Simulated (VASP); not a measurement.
Mg, 3 atoms in the cell. The cell holds a slab with vacuum, 3 atoms: a = 3.091 Å, b = 3.091 Å, c = 21.991 Å, α = 90.00°, β = 90.00°, γ = 120.00°. 

| Quantity | Value |
| --- | --- |
| Program | VASP 6.6.1 |
| Task | single point |
| Functional | PBE |
| Dispersion | D3(BJ) |
| Potentials or basis | VASP PAW PBE potentials, release 64 (Mg) |
| Cutoff | 520 eV |
| k mesh | 12 × 12 × 1 |
| Occupations | methfessel-paxton, width 0.1 eV |
| Spin | no spin polarisation |
| Dipole correction | yes |
| Further INCAR settings | ALGO = Normal; EDIFF = 1e-06; NBANDS = 10; NELMDL = -8 |

Potentials or basis: VASP PAW PBE potentials, release 64 (Mg).

Run with:

```console
$ cat potpaw_PBE.64/Mg/POTCAR > POTCAR
$ mpirun -np 1 vasp_std > vasp.out
```

Hardware: 1 thread of Intel Xeon 8259CL, with other jobs on the host.

Estimate the wall time of this run.

Run time: 100 s on 1 thread of Intel Xeon 8259CL (shared host), peak memory 0.3 GiB. Counts: scf iterations 20, k points 19.
